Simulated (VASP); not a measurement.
# RbAg4 (P6/mmm) in VASP: single point with PBE

Aim: the single point of RbAg4 with PBE.

All numbers are computed with VASP 6.6.1; they aren't measurements. Logs are shortened: lines on timing, memory, paths and dates and some standing lists are left out, and cuts for length are marked.

## Step 1: The cell of the first run

The structure is hexagonal, space group P6/mmm (No. 191). Conventional cell: a = 6.169 Å, b = 6.169 Å, c = 6.636 Å, α = 90.00°, β = 90.00°, γ = 120.00°. Within 4.1 Å of Rb (site symmetry 6/mmm) lie 8 Ag at 3.08 to 3.32 Å. Ag (site symmetry mmm) has 2 Rb at 3.08 Å and 4 Ag at 3.08 Å within 4.1 Å. Within 4.6 Å of Ag (site symmetry 6/mmm) lie 2 Rb at 3.32 Å and 12 Ag at 4.53 Å.

The cell was generated, and may not be a known phase.

## Step 2: Single point, PBE

INCAR

```
SYSTEM = RbAg4
ALGO = Normal
EDIFF = 1E-6
ENCUT = 500
GGA = PE
GGA_COMPAT = .FALSE.
ISIF = 2
ISMEAR = 0
LASPH = .TRUE.
LCHARG = .TRUE.
LELF = .TRUE.
LREAL = .FALSE.
LVHAR = .TRUE.
LWAVE = .FALSE.
NBANDS = 34
NELM = 120
PREC = Accurate
SIGMA = 0.2
```

KPOINTS

```
k-points
0
G
  4 4 3
  0 0 0
```

POSCAR

```
RbAg4
1.0
    6.1687976998     -0.0000000034      0.0000000000
   -3.0843988469      5.3423355206      0.0000000000
    0.0000000000      0.0000000000      6.6357589619
Rb Ag
1 4
Direct
    0.0000000000      0.0000000000      0.0000000000
    0.5000000000      0.0000000000      0.0000000000
    0.0000000000      0.5000000000      0.0000000000
    0.5000000000      0.5000000000      0.0000000000
    0.0000000000      0.0000000000      0.5000000000
```

Potentials or basis: VASP PAW PBE potentials, release 64 (Rb_sv, Ag).

Command:

```console
cat potpaw_PBE.64/Rb_sv/POTCAR potpaw_PBE.64/Ag/POTCAR > POTCAR
mpirun -np 1 vasp_std > vasp.out
```

OUTCAR:

```text
SYSTEM = RbAg4
   EDIFF = 1E-6
   ENCUT = 500
   GGA = PE
   ISIF = 2
   ISMEAR = 0
   LASPH = .TRUE.
   LREAL = .FALSE.
   NELM = 120
   PREC = Accurate

 ion  position               nearest neighbor table
   1  0.000  0.000  0.000-   2 3.08   2 3.08   3 3.08   3 3.08   4 3.08   4 3.08   5 3.32   5 3.32

   2  0.500  0.000  0.000-   1 3.08   1 3.08   4 3.08   4 3.08   3 3.08   3 3.08
   3  0.000  0.500  0.000-   4 3.08   4 3.08   1 3.08   1 3.08   2 3.08   2 3.08
   4  0.500  0.500  0.000-   3 3.08   3 3.08   2 3.08   2 3.08   1 3.08   1 3.08
   5  0.000  0.000  0.500-   1 3.32   1 3.32

  LATTYP: Found a hexagonal cell.
 ALAT       =     6.1687976998
 C/A-ratio  =     1.0756972890

  Lattice vectors:

 A1 = (   6.1687976998,  -0.0000000034,   0.0000000000)
 A2 = (  -3.0843988469,   5.3423355206,   0.0000000000)
 A3 = (   0.0000000000,   0.0000000000,   6.6357589619)

Analysis of symmetry for initial positions (statically):
=====================================================================
 Subroutine PRICEL returns:
 Original cell was already a primitive cell.

 Routine SETGRP: Setting up the symmetry group for a
 hexagonal supercell.

 Subroutine GETGRP returns: Found 24 space group operations
 (whereof 24 operations were pure point group operations)
 out of a pool of 24 trial point group operations.

The static configuration has the point symmetry D_6h.

Analysis of symmetry for dynamics (positions and initial velocities):
=====================================================================
 Subroutine PRICEL returns:
 Original cell was already a primitive cell.

 Routine SETGRP: Setting up the symmetry group for a
 hexagonal supercell.

 Subroutine GETGRP returns: Found 24 space group operations
 (whereof 24 operations were pure point group operations)
 out of a pool of 24 trial point group operations.

The dynamic configuration has the point symmetry D_6h.

 Subroutine INISYM returns: Found 24 space group operations
 (whereof 24 operations are pure point group operations),
 and found     1 'primitive' translations

----------------------------------------------------------------------------------------

                                     Primitive cell

  volume of cell :     218.6867

  direct lattice vectors                    reciprocal lattice vectors
     6.168797700 -0.000000003  0.000000000     0.162106143  0.093592025  0.000000000
    -3.084398847  5.342335521  0.000000000     0.000000000  0.187184050  0.000000000
     0.000000000  0.000000000  6.635758962     0.000000000  0.000000000  0.150698662

  length of vectors
     6.168797700  6.168797700  6.635758962     0.187184050  0.187184050  0.150698662

  position of ions in fractional coordinates (direct lattice)
     0.000000000  0.000000000  0.000000000
     0.500000000  0.000000000  0.000000000
     0.000000000  0.500000000  0.000000000
     0.500000000  0.500000000  0.000000000
     0.000000000  0.000000000  0.500000000

  ion indices of the primitive-cell ions
   primitive index   ion index
                 1           1
                 2           2
                 3           3
                 4           4
                 5           5

----------------------------------------------------------------------------------------

 KPOINTS: k-points

Automatic generation of k-mesh.
 Grid dimensions read from file:
 generate k-points for:    4    4    3

 Generating k-lattice:

  Cartesian coordinates                     Fractional coordinates (reciprocal lattice)
     0.040526536  0.023398006  0.000000000     0.250000000  0.000000000  0.000000000
     0.000000000  0.046796013  0.000000000     0.000000000  0.250000000  0.000000000
     0.000000000  0.000000000  0.050232887     0.000000000  0.000000000  0.333333333

  Length of vectors
     0.046796013  0.046796013  0.050232887

  Shift w.r.t. Gamma in fractional coordinates (k-lattice)
     0.000000000  0.000000000  0.000000000

 Subroutine IBZKPT returns following result:
 ===========================================

 Found      8 irreducible k-points:

 Following reciprocal coordinates:
            Coordinates               Weight
  0.000000  0.000000  0.000000      1.000000
  0.250000 -0.000000  0.000000      6.000000
  0.500000 -0.000000  0.000000      3.000000
  0.250000  0.250000  0.000000      6.000000
  0.000000  0.000000  0.333333      2.000000
  0.250000 -0.000000  0.333333     12.000000
  0.500000 -0.000000  0.333333      6.000000
  0.250000  0.250000  0.333333     12.000000
   k-points           NKPTS =      8   k-points in BZ     NKDIM =      8   number of bands    NBANDS=     34
   number of dos      NEDOS =    301   number of ions     NIONS =      5
   total plane-waves  NPLWV = 110592
   dimension x,y,z NGX =    48 NGY =   48 NGZ =   48
   dimension x,y,z NGXF=    96 NGYF=   96 NGZF=   96
   ions per type =               1   4
   NGX,Y,Z   is equivalent  to a cutoff of  12.94, 12.94, 12.03 a.u.
   NGXF,Y,Z  is equivalent  to a cutoff of  25.87, 25.87, 24.05 a.u.
 SYSTEM =  RbAg4
   PREC   = accura    normal or accurate (medium, high low for compatibility)
   ISTART =      0    job   : 0-new  1-cont  2-samecut
   ICHARG =      2    charge: 1-file 2-atom 10-const
   ISPIN  =      1    spin polarized calculation?
   LNONCOLLINEAR =      F non collinear calculations
   LSORBIT =      F    spin-orbit coupling
   LASPH  =      T    aspherical Exc in radial PAW
   ENCUT  =  500.0 eV  36.75 Ry    6.06 a.u.  11.25 11.25 12.10*2*pi/ulx,y,z
   NELM   =    120;   NELMIN=  2; NELMDL= -5     # of ELM steps
   EDIFF  = 0.1E-05   stopping-criterion for ELM
   LREAL  =      F    real-space projection
   EDIFFG = 0.1E-04   stopping-criterion for IOM
   NSW    =      0    number of steps for IOM
   IBRION =     -1    ionic relax: 0-MD 1-quasi-New 2-CG
   NFREE  =      0    steps in history (QN), initial steepest desc. (CG)
   ISIF   =      2    stress and relaxation
   ISYM   =      2    0-nonsym 1-usesym 2-fastsym
   POTIM  = 0.5000    time-step for ionic-motion
   TEBEG  =    0.0;   TEEND  =   0.0 temperature during run
   PSTRESS=    0.0 pullay stress
   NELECT =      53.0000    total number of electrons
   NUPDOWN=      -1.0000    fix difference up-down
   EMIN   =  10.00;   EMAX   =-10.00  energy-range for DOS
   EFERMI =   0.00;   METHOD = LEGACY
   ISMEAR =     0;   SIGMA  =   0.20  broadening in eV -4-tet -1-fermi 0-gaus
   EFERMI_NEDOS =   21; number of points for ismear=-14 and -15
   IALGO  =     38    algorithm
   IMIX   =      4    mixing-type and parameters
     AMIX     =   0.40;   BMIX     =  1.00
     AMIX_MAG =   1.60;   BMIX_MAG =  1.00
  volume/ion in A,a.u.               =      43.74       295.15
  Fermi-wavevector in a.u.,A,eV,Ry     =   1.020687  1.928819 14.174583  1.041802
  Thomas-Fermi vector in A             =   2.154271
   LORBIT       =      0    0 simple, 1 ext, 2 COOP (PROOUT), +10 PAW based schemes
   GGA     = PE    functional components
   LHFCALC =     F    Hartree Fock is set to
   AEXX    =    0.0000 exact exchange contribution
   IVDW    =     0    specifies the selected vdW correction
   LEPSILON=     F    determine dielectric tensor
   LRPA    =     F    only Hartree local field effects (RPA)
 non-spin polarized calculation
 Gauss-broadening in eV      SIGMA  =   0.20
  energy-cutoff  :      500.00
  volume of cell :      218.69
 maximum number of plane-waves:      5569
 NGX is ok and might be reduce to    48

 number of electron      53.0000027 magnetization

 Free energy of the ion-electron system (eV)
  ---------------------------------------------------
  ext. energy  EPLUGINS =         0.00000000
  ---------------------------------------------------
  free energy    TOTEN  =        -7.41598154 eV

  energy without entropy =       -7.31818499  energy(sigma->0) =       -7.36708326

 E-fermi :   0.3898     XC(G=0):  -7.0176

 val. band max:        0.3877563368   @ k =   0.2500  -0.0000   0.3333
 cond. band min:       0.4372271268   @ k =   0.0000   0.0000   0.0000
 fundamental gap:      0.0494707901
 Fermi energy:         0.3898218819

 k-point     1 :       0.0000    0.0000    0.0000
  band No.  band energies     occupation
      1     -26.6652      2.00000
      2     -10.9651      2.00000
      3     -10.9651      2.00000
      4     -10.8116      2.00000
      5      -4.3057      2.00000
      6      -4.1035      2.00000
[... 26 lines left out ...]
     33       6.4206      0.00000
     34       6.4841      0.00000

 k-point     2 :       0.2500   -0.0000    0.0000
  band No.  band energies     occupation
      1     -26.6638      2.00000
      2     -11.0279      2.00000
      3     -10.9877      2.00000
      4     -10.8143      2.00000
      5      -4.1317      2.00000
      6      -3.9739      2.00000
[... 26 lines left out ...]
     33       5.0989      0.00000
     34       5.2528      0.00000

 k-point     3 :       0.5000   -0.0000    0.0000
  band No.  band energies     occupation
      1     -26.6624      2.00000
      2     -11.0885      2.00000
      3     -11.0100      2.00000
      4     -10.8171      2.00000
      5      -4.0165      2.00000
      6      -3.6188      2.00000
[... 26 lines left out ...]
     33       4.9172      0.00000
     34       5.2647      0.00000

 k-point     4 :       0.2500    0.2500    0.0000
  band No.  band energies     occupation
      1     -26.6624      2.00000
      2     -11.0692      2.00000
      3     -11.0300      2.00000
      4     -10.8171      2.00000
      5      -3.8788      2.00000
      6      -3.8332      2.00000
[... 26 lines left out ...]
     33       4.5987      0.00000
     34       4.7061      0.00000

 k-point     5 :       0.0000    0.0000    0.3333
  band No.  band energies     occupation
      1     -26.6649      2.00000
      2     -10.9656      2.00000
      3     -10.9656      2.00000
      4     -10.8329      2.00000
      5      -4.3041      2.00000
      6      -4.1030      2.00000
[... 26 lines left out ...]
     33       4.8791      0.00000
     34       4.9778      0.00000

 k-point     6 :       0.2500   -0.0000    0.3333
  band No.  band energies     occupation
      1     -26.6636      2.00000
      2     -11.0284      2.00000
      3     -10.9883      2.00000
      4     -10.8356      2.00000
      5      -4.1311      2.00000
      6      -3.9736      2.00000
[... 26 lines left out ...]
     33       4.7686      0.00000
     34       5.2424      0.00000

 k-point     7 :       0.5000   -0.0000    0.3333
  band No.  band energies     occupation
      1     -26.6622      2.00000
      2     -11.0890      2.00000
      3     -11.0106      2.00000
      4     -10.8383      2.00000
      5      -4.0164      2.00000
      6      -3.6186      2.00000
[... 26 lines left out ...]
     33       4.9251      0.00000
     34       5.1209      0.00000

 k-point     8 :       0.2500    0.2500    0.3333
  band No.  band energies     occupation
      1     -26.6622      2.00000
      2     -11.0697      2.00000
      3     -11.0305      2.00000
      4     -10.8383      2.00000
      5      -3.8788      2.00000
      6      -3.8330      2.00000
[... 26 lines left out ...]
     33       4.5437      0.00000
     34       6.0930      0.00000

------------------------ aborting loop because EDIFF is reached ----------------------------------------

  FORCE on cell =-STRESS in cart. coord.  units (eV):
  Direction    XX          YY          ZZ          XY          YZ          ZX
  --------------------------------------------------------------------------------------
  -------------------------------------------------------------------------------------
  Total       -0.0957680     -0.0957680      0.2512149     -0.0000000     -0.0000000      0.0000000
  in kB       -0.7016310     -0.7016310      1.8404912     -0.0000000     -0.0000000      0.0000000
  external PRESSURE =       0.1457431 kB  Pullay stress =       0.0000000 kB

 VOLUME and BASIS-vectors are now :
 -----------------------------------------------------------------------------
  energy-cutoff  :      500.00
  volume of cell :      218.69
      direct lattice vectors                 reciprocal lattice vectors
     6.168797700 -0.000000003  0.000000000     0.162106143  0.093592025  0.000000000
    -3.084398847  5.342335521  0.000000000     0.000000000  0.187184050  0.000000000
     0.000000000  0.000000000  6.635758962     0.000000000  0.000000000  0.150698662

 POSITION                                       TOTAL-FORCE (eV/Angst)
 -----------------------------------------------------------------------------------
      0.00000      0.00000      0.00000         0.000000      0.000000      0.000000
      3.08440     -0.00000      0.00000         0.000000      0.000000      0.000000
     -1.54220      2.67117      0.00000         0.000000      0.000000      0.000000
      1.54220      2.67117      0.00000        -0.000000      0.000000      0.000000
      0.00000      0.00000      3.31788         0.000000      0.000000      0.000000
 -----------------------------------------------------------------------------------
    total drift:                               -0.000000      0.000000      0.000000

  FREE ENERGIE OF THE ION-ELECTRON SYSTEM (eV)
  ---------------------------------------------------
  free  energy   TOTEN  =        -7.4159815370 eV

  energy  without entropy=       -7.3181849850  energy(sigma->0) =       -7.36708326
```

Run time: 94 s. Hardware: 1 thread of Intel Xeon 8481C, shared host; peak memory 0.33 GiB.

What came out:

* Free energy: -7.4160 eV
* Pressure: 0.0 GPa
* Band gap on the k mesh: zero (an odd number of electrons rules out a gap without spin polarisation)

Stress tensor (GPa, compression positive):
```
-0.07  0.00  0.00
 0.00 -0.07  0.00
 0.00  0.00  0.18
```

The gap in the log of VASP goes by the Fermi energy; the results here count the filled bands.